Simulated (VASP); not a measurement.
# TbC4 (P6/mmm) in VASP: notebook

TbC4 is run at these levels: PBE; tasks: single point, relaxation of cell and atoms.

Program: VASP 6.6.1. These are calculated values, not measurements. Logs are shortened: lines on timing, memory, paths and dates and some standing lists are left out, and cuts for length are marked.

## Step 1: The cell of the first run

Symmetry: P6/mmm, No. 191, hexagonal system. The conventional cell has a = 4.942 Å, b = 4.942 Å, c = 4.418 Å, α = 90.00°, β = 90.00°, γ = 120.00°. Tb (site symmetry 6/mmm) has 12 C at 2.94 Å within 3.9 Å. Within 1.8 Å of C (site symmetry 3m) lie 1 C at 1.38 Å.

The cell was generated, and may not be a known phase.

## Step 2: Single point, PBE

File INCAR:

```
SYSTEM = TbC4
  PREC = Accurate
  ENCUT = 600
  EDIFF = 1E-6
  ISMEAR = 0
  SIGMA = 0.1
  LREAL = .False.
  LASPH = .True.
  NELM = 200
  ALGO = Normal
  ISIF = 2
  LWAVE = .False.
  LCHARG = .False.
  GGA = PE
  NBANDS = 20
  GGA_COMPAT = .False.
  LMAXMIX = 6
```

File KPOINTS:

```
regular mesh
0
Gamma
  6 6 4
  0 0 0
```

File POSCAR:

```
TbC4
1.0
    4.9422092100      0.0000000000      0.0000000000
   -2.4711046100      4.2800787300      0.0000000000
    0.0000000000      0.0000000000      4.4177344100
Tb C
1 4
Direct
    0.0000000000      0.0000000000      0.5000000000
    0.3333333300      0.6666666700      0.6564822800
    0.3333333300      0.6666666700      0.3435177200
    0.6666666700      0.3333333300      0.3435177200
    0.6666666700      0.3333333300      0.6564822800
```

Potentials or basis: VASP PAW PBE potentials, release 64 (Tb_3, C), 4f in core.

The run is started by

```console
$ cat potpaw_PBE.64/Tb_3/POTCAR potpaw_PBE.64/C/POTCAR > POTCAR
$ mpirun -np 1 vasp_std > vasp.out
```

OUTCAR:

```text
SYSTEM = TbC4
   PREC = Accurate
   ENCUT = 600
   EDIFF = 1E-6
   ISMEAR = 0
   LREAL = .False.
   LASPH = .True.
   NELM = 200
   ISIF = 2
   GGA = PE

 ion  position               nearest neighbor table
   1  0.000  0.000  0.500-   2 2.94   3 2.94   4 2.94   5 2.94   4 2.94   5 2.94   2 2.94   3 2.94
                             4 2.94   5 2.94   2 2.94   3 2.94
   2  0.333  0.667  0.656-   3 1.38   1 2.94   1 2.94   1 2.94
   3  0.333  0.667  0.344-   2 1.38   1 2.94   1 2.94   1 2.94
   4  0.667  0.333  0.344-   5 1.38   1 2.94   1 2.94   1 2.94
   5  0.667  0.333  0.656-   4 1.38   1 2.94   1 2.94   1 2.94

  LATTYP: Found a hexagonal cell.
 ALAT       =     4.9422092100
 C/A-ratio  =     0.8938784706

  Lattice vectors:

 A1 = (   4.9422092100,   0.0000000000,   0.0000000000)
 A2 = (  -2.4711046100,   4.2800787300,   0.0000000000)
 A3 = (   0.0000000000,   0.0000000000,   4.4177344100)

Analysis of symmetry for initial positions (statically):
=====================================================================
 Subroutine PRICEL returns:
 Original cell was already a primitive cell.

 Routine SETGRP: Setting up the symmetry group for a
 hexagonal supercell.

 Subroutine GETGRP returns: Found 24 space group operations
 (whereof 24 operations were pure point group operations)
 out of a pool of 24 trial point group operations.

The static configuration has the point symmetry D_6h.

Analysis of symmetry for dynamics (positions and initial velocities):
=====================================================================
 Subroutine PRICEL returns:
 Original cell was already a primitive cell.

 Routine SETGRP: Setting up the symmetry group for a
 hexagonal supercell.

 Subroutine GETGRP returns: Found 24 space group operations
 (whereof 24 operations were pure point group operations)
 out of a pool of 24 trial point group operations.

The dynamic configuration has the point symmetry D_6h.

 Subroutine INISYM returns: Found 24 space group operations
 (whereof 24 operations are pure point group operations),
 and found     1 'primitive' translations

----------------------------------------------------------------------------------------

                                     Primitive cell

  volume of cell :      93.4485

  direct lattice vectors                    reciprocal lattice vectors
     4.942209210  0.000000000  0.000000000     0.202338662  0.116820281  0.000000000
    -2.471104610  4.280078730  0.000000000     0.000000000  0.233640562  0.000000000
     0.000000000  0.000000000  4.417734410     0.000000000  0.000000000  0.226360371

  length of vectors
     4.942209210  4.942209215  4.417734410     0.233640562  0.233640562  0.226360371

  position of ions in fractional coordinates (direct lattice)
     0.000000000  0.000000000  0.500000000
     0.333333330  0.666666670  0.656482280
     0.333333330  0.666666670  0.343517720
     0.666666670  0.333333330  0.343517720
     0.666666670  0.333333330  0.656482280

  ion indices of the primitive-cell ions
   primitive index   ion index
                 1           1
                 2           2
                 3           3
                 4           4
                 5           5

----------------------------------------------------------------------------------------

 KPOINTS: regular mesh

Automatic generation of k-mesh.
 Grid dimensions read from file:
 generate k-points for:    6    6    4

 Generating k-lattice:

  Cartesian coordinates                     Fractional coordinates (reciprocal lattice)
     0.033723110  0.019470047  0.000000000     0.166666667  0.000000000  0.000000000
     0.000000000  0.038940094  0.000000000     0.000000000  0.166666667  0.000000000
     0.000000000  0.000000000  0.056590093     0.000000000  0.000000000  0.250000000

  Length of vectors
     0.038940094  0.038940094  0.056590093

  Shift w.r.t. Gamma in fractional coordinates (k-lattice)
     0.000000000  0.000000000  0.000000000

 Subroutine IBZKPT returns following result:
 ===========================================

 Found     21 irreducible k-points:

 Following reciprocal coordinates:
            Coordinates               Weight
  0.000000  0.000000  0.000000      1.000000
  0.166667  0.000000  0.000000      6.000000
  0.333333 -0.000000  0.000000      6.000000
  0.500000  0.000000  0.000000      3.000000
  0.166667  0.166667  0.000000      6.000000
  0.333333  0.166667  0.000000     12.000000
[... 13 lines left out ...]
  0.333333  0.166667  0.500000     12.000000
  0.333333  0.333333  0.500000      2.000000
   k-points           NKPTS =     21   k-points in BZ     NKDIM =     21   number of bands    NBANDS=     20
   number of dos      NEDOS =    301   number of ions     NIONS =      5
   total plane-waves  NPLWV =  57600
   dimension x,y,z NGX =    40 NGY =   40 NGZ =   36
   dimension x,y,z NGXF=    80 NGYF=   80 NGZF=   72
   ions per type =               1   4
   NGX,Y,Z   is equivalent  to a cutoff of  13.46, 13.46, 13.55 a.u.
   NGXF,Y,Z  is equivalent  to a cutoff of  26.91, 26.91, 27.09 a.u.
 SYSTEM =  TbC4
   PREC   = accura    normal or accurate (medium, high low for compatibility)
   ISTART =      0    job   : 0-new  1-cont  2-samecut
   ICHARG =      2    charge: 1-file 2-atom 10-const
   ISPIN  =      1    spin polarized calculation?
   LNONCOLLINEAR =      F non collinear calculations
   LSORBIT =      F    spin-orbit coupling
   LASPH  =      T    aspherical Exc in radial PAW
   ENCUT  =  600.0 eV  44.10 Ry    6.64 a.u.   9.87  9.87  8.82*2*pi/ulx,y,z
   NELM   =    200;   NELMIN=  2; NELMDL= -5     # of ELM steps
   EDIFF  = 0.1E-05   stopping-criterion for ELM
   LREAL  =      F    real-space projection
   EDIFFG = 0.1E-04   stopping-criterion for IOM
   NSW    =      0    number of steps for IOM
   IBRION =     -1    ionic relax: 0-MD 1-quasi-New 2-CG
   NFREE  =      0    steps in history (QN), initial steepest desc. (CG)
   ISIF   =      2    stress and relaxation
   ISYM   =      2    0-nonsym 1-usesym 2-fastsym
   POTIM  = 0.5000    time-step for ionic-motion
   TEBEG  =    0.0;   TEEND  =   0.0 temperature during run
   PSTRESS=    0.0 pullay stress
   NELECT =      25.0000    total number of electrons
   NUPDOWN=      -1.0000    fix difference up-down
   EMIN   =  10.00;   EMAX   =-10.00  energy-range for DOS
   EFERMI =   0.00;   METHOD = LEGACY
   ISMEAR =     0;   SIGMA  =   0.10  broadening in eV -4-tet -1-fermi 0-gaus
   EFERMI_NEDOS =   21; number of points for ismear=-14 and -15
   IALGO  =     38    algorithm
   IMIX   =      4    mixing-type and parameters
     AMIX     =   0.40;   BMIX     =  1.00
     AMIX_MAG =   1.60;   BMIX_MAG =  1.00
  volume/ion in A,a.u.               =      18.69       126.12
  Fermi-wavevector in a.u.,A,eV,Ry     =   1.054866  1.993408 15.139781  1.112743
  Thomas-Fermi vector in A             =   2.190043
   LORBIT       =      0    0 simple, 1 ext, 2 COOP (PROOUT), +10 PAW based schemes
   GGA     = PE    functional components
   LHFCALC =     F    Hartree Fock is set to
   AEXX    =    0.0000 exact exchange contribution
   IVDW    =     0    specifies the selected vdW correction
   LEPSILON=     F    determine dielectric tensor
   LRPA    =     F    only Hartree local field effects (RPA)
 non-spin polarized calculation
 Gauss-broadening in eV      SIGMA  =   0.10
  energy-cutoff  :      600.00
  volume of cell :       93.45
 maximum number of plane-waves:      3161
 NGX is ok and might be reduce to    40

 number of electron      25.0000000 magnetization

 Free energy of the ion-electron system (eV)
  ---------------------------------------------------
  ext. energy  EPLUGINS =         0.00000000
  ---------------------------------------------------
  free energy    TOTEN  =       -31.86780916 eV

  energy without entropy =      -31.85158953  energy(sigma->0) =      -31.85969935

 E-fermi :   1.2408     XC(G=0):  -8.7480

 val. band max:        1.1798709118   @ k =   0.1667   0.1667   0.2500
 cond. band min:       1.2819713355   @ k =   0.1667   0.0000   0.2500
 fundamental gap:      0.1021004237
 Fermi energy:         1.2408229817

 k-point     1 :       0.0000    0.0000    0.0000
  band No.  band energies     occupation
      1     -23.0480      2.00000
      2     -22.3919      2.00000
      3     -22.3919      2.00000
      4     -12.2970      2.00000
      5     -10.6508      2.00000
      6      -3.3370      2.00000
[... 12 lines left out ...]
     19       5.9963      0.00000
     20       6.6397      0.00000

 k-point     2 :       0.1667    0.0000    0.0000
  band No.  band energies     occupation
      1     -23.0476      2.00000
      2     -22.4008      2.00000
      3     -22.3935      2.00000
      4     -12.1746      2.00000
      5     -10.7794      2.00000
      6      -3.2888      2.00000
[... 12 lines left out ...]
     19       6.2675      0.00000
     20       6.4444      0.00000

 k-point     3 :       0.3333   -0.0000    0.0000
  band No.  band energies     occupation
      1     -23.0466      2.00000
      2     -22.4182      2.00000
      3     -22.3967      2.00000
      4     -11.8723      2.00000
      5     -11.0724      2.00000
      6      -3.1422      2.00000
[... 12 lines left out ...]
     19       6.0752      0.00000
     20       6.1223      0.00000

 k-point     4 :       0.5000    0.0000    0.0000
  band No.  band energies     occupation
      1     -23.0462      2.00000
      2     -22.4269      2.00000
      3     -22.3982      2.00000
      4     -11.6129      2.00000
      5     -11.3163      2.00000
      6      -3.0146      2.00000
[... 12 lines left out ...]
     19       5.9883      0.00000
     20       6.8092      0.00000

 k-point     5 :       0.1667    0.1667    0.0000
  band No.  band energies     occupation
      1     -23.0469      2.00000
      2     -22.4121      2.00000
      3     -22.3977      2.00000
      4     -11.9634      2.00000
      5     -10.9841      2.00000
      6      -3.1828      2.00000
[... 12 lines left out ...]
     19       5.8830      0.00000
     20       6.1917      0.00000

 k-point     6 :       0.3333    0.1667    0.0000
  band No.  band energies     occupation
      1     -23.0461      2.00000
      2     -22.4221      2.00000
      3     -22.4031      2.00000
      4     -11.6604      2.00000
      5     -11.2594      2.00000
      6      -2.9782      2.00000
[... 12 lines left out ...]
     19       5.5166      0.00000
     20       6.8508      0.00000

 k-point     7 :       0.3333    0.3333    0.0000
  band No.  band energies     occupation
      1     -23.0459      2.00000
      2     -22.4151      2.00000
      3     -22.4151      2.00000
      4     -11.4487      2.00000
      5     -11.4487      2.00000
      6      -3.2651      2.00000
[... 12 lines left out ...]
     19       4.7566      0.00000
     20       6.8370      0.00000
[... 208 lines left out ...]
 k-point    17 :       0.3333   -0.0000    0.5000
  band No.  band energies     occupation
      1     -23.0773      2.00000
      2     -22.4151      2.00000
      3     -22.3939      2.00000
      4     -11.7807      2.00000
      5     -11.0086      2.00000
      6      -4.5357      2.00000
[... 12 lines left out ...]
     19       5.4208      0.00000
     20       5.9655      0.00000

 k-point    18 :       0.5000    0.0000    0.5000
  band No.  band energies     occupation
      1     -23.0767      2.00000
      2     -22.4236      2.00000
      3     -22.3955      2.00000
      4     -11.5290      2.00000
      5     -11.2449      2.00000
      6      -4.3512      2.00000
[... 12 lines left out ...]
     19       6.0244      0.00000
     20       6.5399      0.00000

 k-point    19 :       0.1667    0.1667    0.5000
  band No.  band energies     occupation
      1     -23.0776      2.00000
      2     -22.4091      2.00000
      3     -22.3949      2.00000
      4     -11.8692      2.00000
      5     -10.9232      2.00000
      6      -4.5983      2.00000
[... 12 lines left out ...]
     19       5.5440      0.00000
     20       5.8871      0.00000

 k-point    20 :       0.3333    0.1667    0.5000
  band No.  band energies     occupation
      1     -23.0767      2.00000
      2     -22.4188      2.00000
      3     -22.4003      2.00000
      4     -11.5756      2.00000
      5     -11.1895      2.00000
      6      -4.3218      2.00000
[... 12 lines left out ...]
     19       5.6060      0.00000
     20       6.2363      0.00000

 k-point    21 :       0.3333    0.3333    0.5000
  band No.  band energies     occupation
      1     -23.0764      2.00000
      2     -22.4121      2.00000
      3     -22.4121      2.00000
      4     -11.3719      2.00000
      5     -11.3719      2.00000
      6      -3.9355      2.00000
[... 12 lines left out ...]
     19       4.9143      0.00000
     20       6.9253      0.00000

------------------------ aborting loop because EDIFF is reached ----------------------------------------

  FORCE on cell =-STRESS in cart. coord.  units (eV):
  Direction    XX          YY          ZZ          XY          YZ          ZX
  --------------------------------------------------------------------------------------
  -------------------------------------------------------------------------------------
  Total       -5.5899463     -5.5899463    -12.9627580      0.0000000     -0.0000000     -0.0000000
  in kB      -95.8397625    -95.8397627   -222.2467956      0.0000001     -0.0000000     -0.0000000
  external PRESSURE =    -137.9754403 kB  Pullay stress =       0.0000000 kB

 VOLUME and BASIS-vectors are now :
 -----------------------------------------------------------------------------
  energy-cutoff  :      600.00
  volume of cell :       93.45
      direct lattice vectors                 reciprocal lattice vectors
     4.942209210  0.000000000  0.000000000     0.202338662  0.116820281  0.000000000
    -2.471104610  4.280078730  0.000000000     0.000000000  0.233640562  0.000000000
     0.000000000  0.000000000  4.417734410     0.000000000  0.000000000  0.226360371

 POSITION                                       TOTAL-FORCE (eV/Angst)
 -----------------------------------------------------------------------------------
      0.00000      0.00000      2.20887        -0.000000      0.000000      0.000000
     -0.00000      2.85339      2.90016        -0.000000      0.000000     -5.675369
     -0.00000      2.85339      1.51757        -0.000000     -0.000000      5.675369
      2.47110      1.42669      1.51757         0.000000      0.000000      5.675369
      2.47110      1.42669      2.90016         0.000000      0.000000     -5.675369
 -----------------------------------------------------------------------------------
    total drift:                                0.000000     -0.000000      0.000000

  FREE ENERGIE OF THE ION-ELECTRON SYSTEM (eV)
  ---------------------------------------------------
  free  energy   TOTEN  =       -31.8678091636 eV

  energy  without entropy=      -31.8515895340  energy(sigma->0) =      -31.85969935
```

Wall time 21 s (1 thread of Intel Xeon 6975P-C (Granite Rapids), shared host); peak memory 0.24 GiB.

What came out:

```yaml
Free_energy: -31.8678 eV
Pressure: -13.8 GPa
Largest_force: 5.675 eV/Å
Band_gap_on_the_k_mesh: zero (an odd number of electrons rules out a gap without spin polarisation)
```

Forces in eV/Å, atoms in the order of the input:
```
Tb   0.000  0.000  0.000
C    0.000  0.000 -5.675
C    0.000  0.000  5.675
C    0.000  0.000  5.675
C    0.000  0.000 -5.675
```

Levels at points of the mesh, in eV from the Fermi level:
| k point | band 10 | band 11 | band 12 | band 13 | band 14 | band 15 |
| --- | --- | --- | --- | --- | --- | --- |
| (0.00, 0.00, 0.00) | -2.53 | -0.84 | -0.84 | -0.81 | 1.03 | 1.81 |
| (0.50, 0.00, 0.00) | -2.52 | -1.37 | -1.09 | -0.64 | 0.39 | 1.02 |
| (0.00, 0.00, 0.50) | -0.80 | -0.63 | -0.63 | 0.80 | 1.04 | 1.04 |
| (0.50, 0.00, 0.50) | -1.26 | -0.98 | 0.06 | 0.29 | 0.30 | 1.74 |

Caveat: the stress differs along the axes, from -22 to -10 GPa; spin-orbit coupling is left out, which moves the levels of the heavy elements; the 4f electrons are frozen in the core, so they carry no moment and show no levels; an odd number of electrons without spin polarisation forces a metal; a magnetic or distorted state may lie lower. Spin polarisation is off, so any magnetic state and its effect on volume and gap are missing.

[end of part 1 of 3]

The gap in the log of VASP goes by the Fermi energy; the results here count the filled bands.